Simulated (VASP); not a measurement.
Here is a VASP 6.6.1 calculation.

Contents of INCAR:

```
SYSTEM = Ni2N
  PREC = Accurate
  ENCUT = 600
  EDIFF = 1E-6
  ISMEAR = 0
  SIGMA = 0.1
  LREAL = .False.
  LASPH = .True.
  NELM = 100
  ALGO = Normal
  ISIF = 3
  LWAVE = .False.
  LCHARG = .False.
  GGA = PE
  IBRION = 2
  NSW = 100
  EDIFFG = -0.01
```

KPOINTS

```
Automatic mesh
0
Gamma
  14 14 16
  0 0 0
```

Contents of POSCAR:

```
Ni2N
1.0
    3.5760489435      0.0000000000      0.0000000000
    0.0000000000      3.5760489435      0.0000000000
    0.0000000000      0.0000000000      2.7741041431
Ni N
2 1
Direct
    0.0000000000      0.5000000000      0.0000000000
    0.5000000000      0.0000000000      0.0000000000
    0.0000000000      0.0000000000      0.0000000000
```

Potentials or basis: VASP PAW PBE potentials, release 64 (Ni, N).

Launch:

```sh
$ cat potpaw_PBE.64/Ni/POTCAR potpaw_PBE.64/N/POTCAR > POTCAR
$ mpirun -np 1 vasp_std > vasp.out
```

**Question.** Predict the band gap on the k mesh.

**Answer.** Zero (an odd number of electrons rules out a gap without spin polarisation).

**Question.** Predict the relaxed volume.

**Answer.** 11.71 Å³/atom.

**Question.** Predict the relaxed cell.

**Answer.** a = 3.584 Å, b = 3.584 Å, c = 2.734 Å, α = 90.00°, β = 90.00°, γ = 90.00°.

The path:
```tsv
step	energy change (eV)	largest force (eV/Å)	pressure (GPa)	volume (Å³)
1	0.0000	0.0000	0.39	35.48
2	-0.0002	0.0000	-1.08	35.62
3	-0.0004	0.0000	-0.49	35.56
4	-0.0010	0.0000	-0.31	35.45
5	-0.0013	0.0000	-0.28	35.35
6	-0.0016	0.0000	-0.12	35.16
7	-0.0016	0.0000	-0.23	35.23
8	-0.0016	0.0000	-0.32	35.21
9	-0.0016	0.0000	-0.31	35.18
10	-0.0016	0.0000	-0.31	35.17
11	-0.0013	0.0000	0.76	35.02
12	-0.0016	0.0000	-0.01	35.12
```

Caveat: the run has no spin polarisation. Spin polarisation is off, so any magnetic state and its effect on volume and gap are missing.

Time and hardware: the PBE cell relaxation behind this (3 atoms in its input) took 11 min of wall time on one MPI rank of Intel Xeon 6975P-C (Granite Rapids). The host was shared with other jobs.
